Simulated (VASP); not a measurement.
# TmZnS3 (P6/mmm) in VASP: single point with PBE

Aim: the single point of TmZnS3 with PBE.

All numbers are computed with VASP 6.6.1; they aren't measurements. Logs are shortened: lines on timing, memory, paths and dates and some standing lists are left out, and cuts for length are marked.

## (1) The cell of the first run

The structure is hexagonal, space group P6/mmm (No. 191). The conventional cell has a = 4.916 Å, b = 4.916 Å, c = 5.167 Å, α = 90.00°, β = 90.00°, γ = 120.00°. Tm (site symmetry 6/mmm) has 6 S at 2.46 Å and 2 Zn at 2.58 Å within 3.2 Å. Zn (site symmetry 6/mmm) has 2 Tm at 2.58 Å within 3.4 Å. Within 3.2 Å of S (site symmetry mmm) lie 4 S at 2.46 Å and 2 Tm at 2.46 Å.

The cell was generated, and may not be a known phase.

## (2) Single point, PBE

Input file INCAR:

```
ALGO = Normal ; EDIFF = 1E-6
ENCUT = 520 ; GGA = PE
ISIF = 2 ; ISMEAR = 0
LASPH = T ; LCHARG = F
LREAL = F ; LWAVE = F
NBANDS = 34 ; NELM = 100
PREC = Accurate ; SIGMA = 0.1
```

Input file KPOINTS:

```
k-points
0
Gamma
  6 6 4
```

Input file POSCAR:

```
TmZnS3
1.0
    4.9159743800      0.0000000000      0.0000000000
   -2.4579871900      4.2573586900      0.0000000000
    0.0000000000      0.0000000000      5.1665315500
Tm Zn S
1 1 3
Direct
    0.0000000000      0.0000000000      0.5000000000
    0.0000000000      0.0000000000      0.0000000000
    0.5000000000      0.0000000000      0.5000000000
    0.0000000000      0.5000000000      0.5000000000
    0.5000000000      0.5000000000      0.5000000000
```

Potentials or basis: VASP PAW PBE potentials, release 64 (Tm, Zn, S).

On the command line:

```sh
> cat potpaw_PBE.64/Tm/POTCAR potpaw_PBE.64/Zn/POTCAR potpaw_PBE.64/S/POTCAR > POTCAR
> mpirun -np 1 vasp_std > vasp.out
```

OUTCAR:

```text
EDIFF = 1E-6
   ENCUT = 520
   GGA = PE
   ISIF = 2
   ISMEAR = 0
   LASPH = T
   LREAL = F
   NELM = 100
   PREC = Accurate

 ion  position               nearest neighbor table
   1  0.000  0.000  0.500-   4 2.46   5 2.46   4 2.46   5 2.46   3 2.46   3 2.46   2 2.58   2 2.58

   2  0.000  0.000  0.000-   1 2.58   1 2.58
   3  0.500  0.000  0.500-   4 2.46   5 2.46   5 2.46   4 2.46   1 2.46   1 2.46
   4  0.000  0.500  0.500-   1 2.46   3 2.46   1 2.46   3 2.46   5 2.46   5 2.46
   5  0.500  0.500  0.500-   1 2.46   3 2.46   3 2.46   1 2.46   4 2.46   4 2.46

  LATTYP: Found a hexagonal cell.
 ALAT       =     4.9159743800
 C/A-ratio  =     1.0509679568

  Lattice vectors:

 A1 = (   4.9159743800,   0.0000000000,   0.0000000000)
 A2 = (  -2.4579871900,   4.2573586900,   0.0000000000)
 A3 = (   0.0000000000,   0.0000000000,   5.1665315500)

Analysis of symmetry for initial positions (statically):
=====================================================================
 Subroutine PRICEL returns:
 Original cell was already a primitive cell.

 Routine SETGRP: Setting up the symmetry group for a
 hexagonal supercell.

 Subroutine GETGRP returns: Found 24 space group operations
 (whereof 24 operations were pure point group operations)
 out of a pool of 24 trial point group operations.

The static configuration has the point symmetry D_6h.

Analysis of symmetry for dynamics (positions and initial velocities):
=====================================================================
 Subroutine PRICEL returns:
 Original cell was already a primitive cell.

 Routine SETGRP: Setting up the symmetry group for a
 hexagonal supercell.

 Subroutine GETGRP returns: Found 24 space group operations
 (whereof 24 operations were pure point group operations)
 out of a pool of 24 trial point group operations.

The dynamic configuration has the point symmetry D_6h.

 Subroutine INISYM returns: Found 24 space group operations
 (whereof 24 operations are pure point group operations),
 and found     1 'primitive' translations

----------------------------------------------------------------------------------------

                                     Primitive cell

  volume of cell :     108.1307

  direct lattice vectors                    reciprocal lattice vectors
     4.915974380  0.000000000  0.000000000     0.203418473  0.117443710  0.000000000
    -2.457987190  4.257358690  0.000000000     0.000000000  0.234887420  0.000000000
     0.000000000  0.000000000  5.166531550     0.000000000  0.000000000  0.193553449

  length of vectors
     4.915974380  4.915974374  5.166531550     0.234887420  0.234887420  0.193553449

  position of ions in fractional coordinates (direct lattice)
     0.000000000  0.000000000  0.500000000
     0.000000000  0.000000000  0.000000000
     0.500000000  0.000000000  0.500000000
     0.000000000  0.500000000  0.500000000
     0.500000000  0.500000000  0.500000000

  ion indices of the primitive-cell ions
   primitive index   ion index
                 1           1
                 2           2
                 3           3
                 4           4
                 5           5

----------------------------------------------------------------------------------------

 KPOINTS: k-points

Automatic generation of k-mesh.
 Grid dimensions read from file:
 generate k-points for:    6    6    4

 Generating k-lattice:

  Cartesian coordinates                     Fractional coordinates (reciprocal lattice)
     0.033903079  0.019573952  0.000000000     0.166666667  0.000000000  0.000000000
     0.000000000  0.039147903  0.000000000     0.000000000  0.166666667  0.000000000
     0.000000000  0.000000000  0.048388362     0.000000000  0.000000000  0.250000000

  Length of vectors
     0.039147903  0.039147903  0.048388362

  Shift w.r.t. Gamma in fractional coordinates (k-lattice)
     0.000000000  0.000000000  0.000000000

 Subroutine IBZKPT returns following result:
 ===========================================

 Found     21 irreducible k-points:

 Following reciprocal coordinates:
            Coordinates               Weight
  0.000000  0.000000  0.000000      1.000000
  0.166667 -0.000000  0.000000      6.000000
  0.333333  0.000000  0.000000      6.000000
  0.500000  0.000000  0.000000      3.000000
  0.166667  0.166667  0.000000      6.000000
  0.333333  0.166667  0.000000     12.000000
[... 13 lines left out ...]
  0.333333  0.166667  0.500000     12.000000
  0.333333  0.333333  0.500000      2.000000
   k-points           NKPTS =     21   k-points in BZ     NKDIM =     21   number of bands    NBANDS=     34
   number of dos      NEDOS =    301   number of ions     NIONS =      5
   total plane-waves  NPLWV =  64000
   dimension x,y,z NGX =    40 NGY =   40 NGZ =   40
   dimension x,y,z NGXF=    80 NGYF=   80 NGZF=   80
   ions per type =               1   1   3
   NGX,Y,Z   is equivalent  to a cutoff of  13.53, 13.53, 12.87 a.u.
   NGXF,Y,Z  is equivalent  to a cutoff of  27.05, 27.05, 25.74 a.u.
 SYSTEM =  unknown system
   PREC   = accura    normal or accurate (medium, high low for compatibility)
   ISTART =      0    job   : 0-new  1-cont  2-samecut
   ICHARG =      2    charge: 1-file 2-atom 10-const
   ISPIN  =      1    spin polarized calculation?
   LNONCOLLINEAR =      F non collinear calculations
   LSORBIT =      F    spin-orbit coupling
   LASPH  =      T    aspherical Exc in radial PAW
   ENCUT  =  520.0 eV  38.22 Ry    6.18 a.u.   9.14  9.14  9.61*2*pi/ulx,y,z
   NELM   =    100;   NELMIN=  2; NELMDL= -5     # of ELM steps
   EDIFF  = 0.1E-05   stopping-criterion for ELM
   LREAL  =      F    real-space projection
   EDIFFG = 0.1E-04   stopping-criterion for IOM
   NSW    =      0    number of steps for IOM
   IBRION =     -1    ionic relax: 0-MD 1-quasi-New 2-CG
   NFREE  =      0    steps in history (QN), initial steepest desc. (CG)
   ISIF   =      2    stress and relaxation
   ISYM   =      2    0-nonsym 1-usesym 2-fastsym
   POTIM  = 0.5000    time-step for ionic-motion
   TEBEG  =    0.0;   TEEND  =   0.0 temperature during run
   PSTRESS=    0.0 pullay stress
   NELECT =      53.0000    total number of electrons
   NUPDOWN=      -1.0000    fix difference up-down
   EMIN   =  10.00;   EMAX   =-10.00  energy-range for DOS
   EFERMI =   0.00;   METHOD = LEGACY
   ISMEAR =     0;   SIGMA  =   0.10  broadening in eV -4-tet -1-fermi 0-gaus
   EFERMI_NEDOS =   21; number of points for ismear=-14 and -15
   IALGO  =     38    algorithm
   IMIX   =      4    mixing-type and parameters
     AMIX     =   0.40;   BMIX     =  1.00
     AMIX_MAG =   1.60;   BMIX_MAG =  1.00
  volume/ion in A,a.u.               =      21.63       145.94
  Fermi-wavevector in a.u.,A,eV,Ry     =   1.290775  2.439211 22.668661  1.666100
  Thomas-Fermi vector in A             =   2.422586
   LORBIT       =      0    0 simple, 1 ext, 2 COOP (PROOUT), +10 PAW based schemes
   GGA     = PE    functional components
   LHFCALC =     F    Hartree Fock is set to
   AEXX    =    0.0000 exact exchange contribution
   IVDW    =     0    specifies the selected vdW correction
   LEPSILON=     F    determine dielectric tensor
   LRPA    =     F    only Hartree local field effects (RPA)
 non-spin polarized calculation
 Gauss-broadening in eV      SIGMA  =   0.10
  energy-cutoff  :      520.00
  volume of cell :      108.13
 maximum number of plane-waves:      2930
 NGX is ok and might be reduce to    40
   NGX = 19   NGY = 19   NGZ = 19

 number of electron      52.9999994 magnetization

 Free energy of the ion-electron system (eV)
  ---------------------------------------------------
  ext. energy  EPLUGINS =         0.00000000
  ---------------------------------------------------
  free energy    TOTEN  =       -16.40359605 eV

  energy without entropy =      -16.37062616  energy(sigma->0) =      -16.38711111

 E-fermi :   3.3630     XC(G=0):  -9.4424

 val. band max:        3.3158636005   @ k =   0.3333   0.1667   0.5000
 cond. band min:       3.3702134469   @ k =   0.5000   0.0000   0.0000
 fundamental gap:      0.0543498464
 Fermi energy:         3.3630215428

 k-point     1 :       0.0000    0.0000    0.0000
  band No.  band energies     occupation
      1     -45.9790      2.00000
      2     -19.7530      2.00000
      3     -19.7530      2.00000
      4     -19.4322      2.00000
      5     -13.0959      2.00000
      6      -8.3395      2.00000
[... 26 lines left out ...]
     33       8.3477      0.00000
     34       8.5059      0.00000

 k-point     2 :       0.1667   -0.0000    0.0000
  band No.  band energies     occupation
      1     -45.9788      2.00000
      2     -19.8024      2.00000
      3     -19.7645      2.00000
      4     -19.4310      2.00000
      5     -12.8051      2.00000
      6      -8.9542      2.00000
[... 26 lines left out ...]
     33       7.9543      0.00000
     34       8.0077      0.00000

 k-point     3 :       0.3333    0.0000    0.0000
  band No.  band energies     occupation
      1     -45.9783      2.00000
      2     -19.8962      2.00000
      3     -19.7873      2.00000
      4     -19.4286      2.00000
      5     -12.0418      2.00000
      6      -9.9871      2.00000
[... 26 lines left out ...]
     33       7.4447      0.00000
     34       8.5371      0.00000

 k-point     4 :       0.5000    0.0000    0.0000
  band No.  band energies     occupation
      1     -45.9781      2.00000
      2     -19.9409      2.00000
      3     -19.7986      2.00000
      4     -19.4275      2.00000
      5     -11.1417      2.00000
      6     -10.9316      2.00000
[... 26 lines left out ...]
     33       7.7407      0.00000
     34       8.7195      0.00000

 k-point     5 :       0.1667    0.1667    0.0000
  band No.  band energies     occupation
      1     -45.9784      2.00000
      2     -19.8645      2.00000
      3     -19.7908      2.00000
      4     -19.4292      2.00000
      5     -12.2776      2.00000
      6      -9.6343      2.00000
[... 510 lines left out ...]
 k-point    19 :       0.1667    0.1667    0.5000
  band No.  band energies     occupation
      1     -45.9779      2.00000
      2     -19.8649      2.00000
      3     -19.7914      2.00000
      4     -19.4671      2.00000
      5     -12.2633      2.00000
      6      -9.6237      2.00000
[... 26 lines left out ...]
     33       9.4981      0.00000
     34       9.6357      0.00000

 k-point    20 :       0.3333    0.1667    0.5000
  band No.  band energies     occupation
      1     -45.9775      2.00000
      2     -19.9179      2.00000
      3     -19.8238      2.00000
      4     -19.4653      2.00000
      5     -11.4042      2.00000
      6     -10.4404      2.00000
[... 26 lines left out ...]
     33       9.2718      0.00000
     34       9.6498      0.00000

 k-point    21 :       0.3333    0.3333    0.5000
  band No.  band energies     occupation
      1     -45.9774      2.00000
      2     -19.8854      2.00000
      3     -19.8854      2.00000
      4     -19.4647      2.00000
      5     -10.7801      2.00000
      6     -10.7801      2.00000
[... 26 lines left out ...]
     33       9.0885      0.00000
     34       9.0885      0.00000

------------------------ aborting loop because EDIFF is reached ----------------------------------------

  FORCE on cell =-STRESS in cart. coord.  units (eV):
  Direction    XX          YY          ZZ          XY          YZ          ZX
  --------------------------------------------------------------------------------------
  -------------------------------------------------------------------------------------
  Total       15.2112130     15.2112130      7.5370222      0.0000000      0.0000000      0.0000000
  in kB      225.3852509    225.3852501    111.6764083      0.0000000      0.0000000      0.0000000
  external PRESSURE =     187.4823031 kB  Pullay stress =       0.0000000 kB

 VOLUME and BASIS-vectors are now :
 -----------------------------------------------------------------------------
  energy-cutoff  :      520.00
  volume of cell :      108.13
      direct lattice vectors                 reciprocal lattice vectors
     4.915974380  0.000000000  0.000000000     0.203418473  0.117443710  0.000000000
    -2.457987190  4.257358690  0.000000000     0.000000000  0.234887420  0.000000000
     0.000000000  0.000000000  5.166531550     0.000000000  0.000000000  0.193553449

 POSITION                                       TOTAL-FORCE (eV/Angst)
 -----------------------------------------------------------------------------------
      0.00000      0.00000      2.58327        -0.000000      0.000000      0.000000
      0.00000      0.00000      0.00000         0.000000      0.000000      0.000000
      2.45799      0.00000      2.58327         0.000000      0.000000      0.000000
     -1.22899      2.12868      2.58327        -0.000000      0.000000      0.000000
      1.22899      2.12868      2.58327        -0.000000      0.000000      0.000000
 -----------------------------------------------------------------------------------
    total drift:                               -0.000000     -0.000000     -0.000000

  FREE ENERGIE OF THE ION-ELECTRON SYSTEM (eV)
  ---------------------------------------------------
  free  energy   TOTEN  =       -16.4035960545 eV

  energy  without entropy=      -16.3706261578  energy(sigma->0) =      -16.38711111
```

Wall time 3.3 min (1 thread of Intel Xeon Platinum 8259CL at 2.50GHz (Skylake/Cascade Lake), shared host); peak memory 0.29 GiB.

Results:

```yaml
Free_energy: -16.4036 eV
Pressure: 18.7 GPa
Band_gap_on_the_k_mesh: zero (an odd number of electrons rules out a gap without spin polarisation)
```

Caveat: the stress differs along the axes, from 11 to 23 GPa; spin-orbit coupling is left out, which moves the levels of the heavy elements; the run has no spin polarisation; semilocal functionals describe open f shells poorly, which spoils levels, moments and volumes.

The gap in the log of VASP goes by the Fermi energy; the results here count the filled bands.